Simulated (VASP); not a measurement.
# ZrSnSe2S2 (an interface model) in VASP: single point with LDA

Aim: the single point of ZrSnSe2S2 (an interface model) with LDA.

All numbers are computed with VASP 6.6.1; they aren't measurements. Logs are shortened: lines on timing, memory, paths and dates and some standing lists are left out, and cuts for length are marked.

## 1. The cell of the first run

The cell holds layers of an interface, 6 atoms: a = 3.663 Å, b = 3.663 Å, c = 24.120 Å, α = 90.00°, β = 90.00°, γ = 120.00°.

## 2. Single point, LDA

INCAR reads:

```
PREC     = Accurate       # precision mode
ENCUT    = 400            # plane-wave cutoff, eV
EDIFF    = 1E-6           # SCF threshold, eV
ISMEAR   = 0              # smearing method
SIGMA    = 0.04           # smearing width, eV
LREAL    = False          # projectors in reciprocal space
LASPH    = True           # aspherical terms in the spheres
NELM     = 120            # most SCF steps
ALGO     = Normal         # electronic algorithm
ISIF     = 2              # what is computed and relaxed
LWAVE    = False          # write WAVECAR
LCHARG   = False          # write CHGCAR
LDIPOL   = True         
IDIPOL   = 3            
DIPOL    = 0.5 0.5 0.498
GGA      = CA             # functional
NBANDS   = 34             # bands
GGA_COMPAT= False        
NELMDL   = -8
```

KPOINTS reads:

```
Automatic mesh
0
Gamma
  12 12 1
```

POSCAR reads:

```
ZrSnSe2S2
1.0
    3.6628046286      0.0000000000      0.0000000000
   -1.8314023143      3.1720818574      0.0000000000
    0.0000000000      0.0000000000     24.1200000000
S Sn Se Zr
2 1 2 1
Direct
    0.3333333333      0.6666666667      0.3140727945
    0.6666666667      0.3333333333      0.4346643070
    0.0000000000      0.0000000000      0.3741499904
    0.0000000000      0.0000000000      0.5554418061
    0.3333333333      0.6666666667      0.6875988394
    0.6666666667      0.3333333333      0.6216344518
```

Potentials or basis: VASP PAW LDA potentials, release 64 (S, Sn_d, Se, Zr_sv).

Command:

```
cat potpaw_LDA.64/S/POTCAR potpaw_LDA.64/Sn_d/POTCAR potpaw_LDA.64/Se/POTCAR potpaw_LDA.64/Zr_sv/POTCAR > POTCAR
mpirun -np 1 vasp_std > vasp.out
```

OUTCAR:

```text
PREC = Accurate
   ENCUT = 400
   EDIFF = 1E-6
   ISMEAR = 0
   LREAL = False
   LASPH = True
   NELM = 120
   ISIF = 2
   GGA = CA
   NELMDL = -8

 ion  position               nearest neighbor table
   1  0.333  0.667  0.314-   3 2.56   3 2.56   3 2.56
   2  0.667  0.333  0.435-   3 2.57   3 2.57   3 2.57
   3  0.000  0.000  0.374-   1 2.56   1 2.56   1 2.56   2 2.57   2 2.57   2 2.57
   4  0.000  0.000  0.555-   6 2.65   6 2.65   6 2.65
   5  0.333  0.667  0.688-   6 2.65   6 2.65   6 2.65
   6  0.667  0.333  0.622-   5 2.65   5 2.65   5 2.65   4 2.65   4 2.65   4 2.65

  LATTYP: Found a hexagonal cell.
 ALAT       =     3.6628046286
 C/A-ratio  =     6.5851178115

  Lattice vectors:

 A1 = (   3.6628046286,   0.0000000000,   0.0000000000)
 A2 = (  -1.8314023143,   3.1720818574,   0.0000000000)
 A3 = (   0.0000000000,   0.0000000000,  24.1200000000)

Analysis of symmetry for initial positions (statically):
=====================================================================
 Subroutine PRICEL returns:
 Original cell was already a primitive cell.

 Routine SETGRP: Setting up the symmetry group for a
 hexagonal supercell.

 Subroutine GETGRP returns: Found  6 space group operations
 (whereof  6 operations were pure point group operations)
 out of a pool of 24 trial point group operations.

The static configuration has the point symmetry C_3v.

Analysis of symmetry for dynamics (positions and initial velocities):
=====================================================================
 Subroutine PRICEL returns:
 Original cell was already a primitive cell.

 Routine SETGRP: Setting up the symmetry group for a
 hexagonal supercell.

 Subroutine GETGRP returns: Found  6 space group operations
 (whereof  6 operations were pure point group operations)
 out of a pool of 24 trial point group operations.

The dynamic configuration has the point symmetry C_3v.

 Subroutine INISYM returns: Found  6 space group operations
 (whereof  6 operations are pure point group operations),
 and found     1 'primitive' translations

----------------------------------------------------------------------------------------

                                     Primitive cell

  volume of cell :     280.2434

  direct lattice vectors                    reciprocal lattice vectors
     3.662804629  0.000000000  0.000000000     0.273014835  0.157625188  0.000000000
    -1.831402314  3.172081857  0.000000000     0.000000000  0.315250377  0.000000000
     0.000000000  0.000000000 24.120000000     0.000000000  0.000000000  0.041459370

  length of vectors
     3.662804629  3.662804629 24.120000000     0.315250377  0.315250377  0.041459370

  position of ions in fractional coordinates (direct lattice)
     0.333333333  0.666666667  0.314072794
     0.666666667  0.333333333  0.434664307
     0.000000000  0.000000000  0.374149990
     0.000000000  0.000000000  0.555441806
     0.333333333  0.666666667  0.687598839
     0.666666667  0.333333333  0.621634452

  ion indices of the primitive-cell ions
   primitive index   ion index
                 1           1
                 2           2
                 3           3
                 4           4
                 5           5
                 6           6

----------------------------------------------------------------------------------------

 KPOINTS: Automatic mesh

Automatic generation of k-mesh.
 Grid dimensions read from file:
 generate k-points for:   12   12    1

 Generating k-lattice:

  Cartesian coordinates                     Fractional coordinates (reciprocal lattice)
     0.022751236  0.013135432  0.000000000     0.083333333  0.000000000  0.000000000
     0.000000000  0.026270865  0.000000000     0.000000000  0.083333333  0.000000000
     0.000000000  0.000000000  0.041459370     0.000000000  0.000000000  1.000000000

  Length of vectors
     0.026270865  0.026270865  0.041459370

  Shift w.r.t. Gamma in fractional coordinates (k-lattice)
     0.000000000  0.000000000  0.000000000

 Subroutine IBZKPT returns following result:
 ===========================================

 Found     19 irreducible k-points:

 Following reciprocal coordinates:
            Coordinates               Weight
  0.000000  0.000000  0.000000      1.000000
  0.083333  0.000000  0.000000      6.000000
  0.166667  0.000000  0.000000      6.000000
  0.250000  0.000000  0.000000      6.000000
  0.333333  0.000000  0.000000      6.000000
  0.416667  0.000000  0.000000      6.000000
[... 11 lines left out ...]
  0.333333  0.250000  0.000000     12.000000
  0.333333  0.333333  0.000000      2.000000
   k-points           NKPTS =     19   k-points in BZ     NKDIM =     19   number of bands    NBANDS=     34
   number of dos      NEDOS =    301   number of ions     NIONS =      6
   total plane-waves  NPLWV =  92160
   dimension x,y,z NGX =    24 NGY =   24 NGZ =  160
   dimension x,y,z NGXF=    48 NGYF=   48 NGZF=  320
   ions per type =               2   1   2   1
   NGX,Y,Z   is equivalent  to a cutoff of  10.89, 10.89, 11.03 a.u.
   NGXF,Y,Z  is equivalent  to a cutoff of  21.79, 21.79, 22.06 a.u.
 SYSTEM =  unknown system
   PREC   = accura    normal or accurate (medium, high low for compatibility)
   ISTART =      0    job   : 0-new  1-cont  2-samecut
   ICHARG =      2    charge: 1-file 2-atom 10-const
   ISPIN  =      1    spin polarized calculation?
   LNONCOLLINEAR =      F non collinear calculations
   LSORBIT =      F    spin-orbit coupling
   LASPH  =      T    aspherical Exc in radial PAW
   ENCUT  =  400.0 eV  29.40 Ry    5.42 a.u.   5.97  5.97 39.33*2*pi/ulx,y,z
   NELM   =    120;   NELMIN=  2; NELMDL= -8     # of ELM steps
   EDIFF  = 0.1E-05   stopping-criterion for ELM
   LREAL  =      F    real-space projection
   EDIFFG = 0.1E-04   stopping-criterion for IOM
   NSW    =      0    number of steps for IOM
   IBRION =     -1    ionic relax: 0-MD 1-quasi-New 2-CG
   NFREE  =      0    steps in history (QN), initial steepest desc. (CG)
   ISIF   =      2    stress and relaxation
   ISYM   =      2    0-nonsym 1-usesym 2-fastsym
   POTIM  = 0.5000    time-step for ionic-motion
   TEBEG  =    0.0;   TEEND  =   0.0 temperature during run
   PSTRESS=    0.0 pullay stress
   NELECT =      50.0000    total number of electrons
   NUPDOWN=      -1.0000    fix difference up-down
   EMIN   =  10.00;   EMAX   =-10.00  energy-range for DOS
   EFERMI =   0.00;   METHOD = LEGACY
   ISMEAR =     0;   SIGMA  =   0.04  broadening in eV -4-tet -1-fermi 0-gaus
   EFERMI_NEDOS =   21; number of points for ismear=-14 and -15
   IALGO  =     38    algorithm
   IMIX   =      4    mixing-type and parameters
     AMIX     =   0.40;   BMIX     =  1.00
     AMIX_MAG =   1.60;   BMIX_MAG =  1.00
  volume/ion in A,a.u.               =      46.71       315.20
  Fermi-wavevector in a.u.,A,eV,Ry     =   0.921622  1.741614 11.556623  0.849388
  Thomas-Fermi vector in A             =   2.047059
   LORBIT       =      0    0 simple, 1 ext, 2 COOP (PROOUT), +10 PAW based schemes
   GGA     = CA    functional components
   LHFCALC =     F    Hartree Fock is set to
   AEXX    =    0.0000 exact exchange contribution
   IVDW    =     0    specifies the selected vdW correction
   LEPSILON=     F    determine dielectric tensor
   LRPA    =     F    only Hartree local field effects (RPA)
 non-spin polarized calculation
 Gauss-broadening in eV      SIGMA  =   0.04
  energy-cutoff  :      400.00
  volume of cell :      280.24
 maximum number of plane-waves:      5144
 NGX is ok and might be reduce to    24
   NGX = 11   NGY = 11   NGZ = 79

 dipolmoment           0.000000      0.000000      0.002841 electrons x Angstroem

 number of electron      50.0000000 magnetization

 dipolmoment           0.000000      0.000000     -0.011576 electrons x Angstroem

 Free energy of the ion-electron system (eV)
  ---------------------------------------------------
  ext. energy  EPLUGINS =         0.00000000
  ---------------------------------------------------
  free energy    TOTEN  =       -36.52778674 eV

  energy without entropy =      -36.52702379  energy(sigma->0) =      -36.52740526

 E-fermi :  -0.1948     XC(G=0):  -5.4066

 val. band max:       -0.4990320034   @ k =   0.0833   0.0000   0.0000
 cond. band min:      -0.1883598545   @ k =   0.0000   0.0000   0.0000
 fundamental gap:      0.3106721489
 Fermi energy:        -0.1948137701

 k-point     1 :       0.0000    0.0000    0.0000
  band No.  band energies     occupation
      1     -49.2330      2.00000
      2     -27.4878      2.00000
      3     -27.3341      2.00000
      4     -27.3341      2.00000
      5     -22.1146      2.00000
      6     -22.1146      2.00000
[... 26 lines left out ...]
     33       4.3706      0.00000
     34       4.3825      0.00000

 k-point     2 :       0.0833    0.0000    0.0000
  band No.  band energies     occupation
      1     -49.2316      2.00000
      2     -27.4832      2.00000
      3     -27.3529      2.00000
      4     -27.3381      2.00000
      5     -22.1192      2.00000
      6     -22.1106      2.00000
[... 26 lines left out ...]
     33       4.0517      0.00000
     34       4.3194      0.00000

 k-point     3 :       0.1667    0.0000    0.0000
  band No.  band energies     occupation
      1     -49.2278      2.00000
      2     -27.4709      2.00000
      3     -27.4037      2.00000
      4     -27.3489      2.00000
      5     -22.1329      2.00000
      6     -22.1008      2.00000
[... 26 lines left out ...]
     33       4.2493      0.00000
     34       4.5001      0.00000
[... 519 lines left out ...]
 k-point    18 :       0.3333    0.2500    0.0000
  band No.  band energies     occupation
      1     -49.2104      2.00000
      2     -27.5558      2.00000
      3     -27.4759      2.00000
      4     -27.4127      2.00000
      5     -22.1597      2.00000
      6     -22.1192      2.00000
[... 26 lines left out ...]
     33       5.1186      0.00000
     34       5.7612      0.00000

 k-point    19 :       0.3333    0.3333    0.0000
  band No.  band energies     occupation
      1     -49.2097      2.00000
      2     -27.5216      2.00000
      3     -27.5211      2.00000
      4     -27.4106      2.00000
      5     -22.1405      2.00000
      6     -22.1395      2.00000
[... 26 lines left out ...]
     33       5.0770      0.00000
     34       6.1145      0.00000

------------------------ aborting loop because EDIFF is reached ----------------------------------------

 vacuum level on the upper side and lower side of the slab       (xc-potential included)        -0.100         0.042

  FORCE on cell =-STRESS in cart. coord.  units (eV):
  Direction    XX          YY          ZZ          XY          YZ          ZX
  --------------------------------------------------------------------------------------
  -------------------------------------------------------------------------------------
  Total       -0.0084627     -0.0084627      0.0864059      0.0000000     -0.0000000      0.0000000
  in kB       -0.0483823     -0.0483823      0.4939904      0.0000000     -0.0000000      0.0000000
  external PRESSURE =       0.1324086 kB  Pullay stress =       0.0000000 kB

 VOLUME and BASIS-vectors are now :
 -----------------------------------------------------------------------------
  energy-cutoff  :      400.00
  volume of cell :      280.24
      direct lattice vectors                 reciprocal lattice vectors
     3.662804629  0.000000000  0.000000000     0.273014835  0.157625188  0.000000000
    -1.831402314  3.172081857  0.000000000     0.000000000  0.315250377  0.000000000
     0.000000000  0.000000000 24.120000000     0.000000000  0.000000000  0.041459370

 POSITION                                       TOTAL-FORCE (eV/Angst)
 -----------------------------------------------------------------------------------
     -0.00000      2.11472      7.57544        -0.000000      0.000000     -0.008955
      1.83140      1.05736     10.48410        -0.000000      0.000000      0.003249
      0.00000      0.00000      9.02450        -0.000000      0.000000      0.004312
      0.00000      0.00000     13.39726         0.000000     -0.000000     -0.042833
     -0.00000      2.11472     16.58488        -0.000000     -0.000000      0.039090
      1.83140      1.05736     14.99382         0.000000      0.000000      0.005138
 -----------------------------------------------------------------------------------
    total drift:                               -0.000000     -0.000000     -0.000306

  FREE ENERGIE OF THE ION-ELECTRON SYSTEM (eV)
  ---------------------------------------------------
  free  energy   TOTEN  =       -36.5277867351 eV

  energy  without entropy=      -36.5270237918  energy(sigma->0) =      -36.52740526

 vacuum level on the upper side and lower side of the slab         5.348         5.527
```

It took 2.5 min on 1 thread of Intel Xeon (Emerald Rapids), shared host; peak memory 0.32 GiB.

Results:

```
Free energy            : -36.5278 eV
Largest force          : 0.043 eV/Å
Band gap on the k mesh : zero (filled and empty bands touch)
```

Forces in eV/Å, atoms in the order of the input:
```
S    0.000  0.000 -0.009
S    0.000  0.000  0.003
Sn   0.000  0.000  0.004
Se   0.000  0.000 -0.043
Se   0.000  0.000  0.039
Zr   0.000  0.000  0.005
```

Caveat: spin-orbit coupling is left out, which moves the levels of the heavy elements.

The gap in the log of VASP goes by the Fermi energy; the results here count the filled bands.